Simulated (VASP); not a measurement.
Wanted: the native input for a VASP 6.6.1 run.

```yaml
Task: single point
Functional: PBEsol
Potentials_or_basis: VASP PAW PBE potentials, release 64 (Hg, Te)
Cutoff: 520 eV
k_mesh: 6 × 6 × 2
Occupations: gaussian, width 0.02 eV
Spin: no spin polarisation
Dipole_correction: no
Further_INCAR_settings: ALGO = Normal; EDIFF = 1e-07; NBANDS = 36
```

The structure of HgTe lies in POSCAR:

```
HgTe
1.0
    4.6424429264      0.0059962511     -0.0007900577
   -2.3160285574      3.9718876761     -0.0128835687
   -0.0017688822     -0.0343290411     10.3483959056
Hg Te
3 3
Direct
    0.2920638526      0.2804832855     -0.0052256170
   -0.0067127915      0.6882725867      0.6532619996
    0.7269363640     -0.0221242107      0.3383654017
    0.4869528383      0.4755015998      0.4779970441
   -0.0017552248      0.5183156589      0.1756623985
    0.4991542618     -0.0173562254      0.8372897504
```

The input as run:

INCAR

```
SYSTEM = HgTe
PREC = Accurate ; ENCUT = 520
EDIFF = 1E-7 ; ISMEAR = 0
SIGMA = 0.02 ; LREAL = .False.
LASPH = .True. ; NELM = 100
ALGO = Normal ; ISIF = 2
LWAVE = .False. ; LCHARG = .False.
GGA = PS ; NBANDS = 36
```

KPOINTS

```
regular mesh
0
Gamma
  6 6 2
  0 0 0
```

Potentials or basis: VASP PAW PBE potentials, release 64 (Hg, Te).

Run with:

```console
$ cat potpaw_PBE.64/Hg/POTCAR potpaw_PBE.64/Te/POTCAR > POTCAR
$ mpirun -np 1 vasp_std > vasp.out
```

Results of the run:

| Property | Result |
| --- | --- |
| Pressure | 0.6 GPa |
| Largest force | 2.610 eV/Å |
| Band gap on the k mesh | 0.32 eV, indirect (least direct gap 0.94 eV) |

Caveat: the PAW data sets were made with another functional, which shifts forces and pressure a little; spin-orbit coupling is left out, which moves the levels of the heavy elements.

It took 10 min on 1 thread of AMD EPYC 7571, on a shared host, peak memory 0.4 GiB.
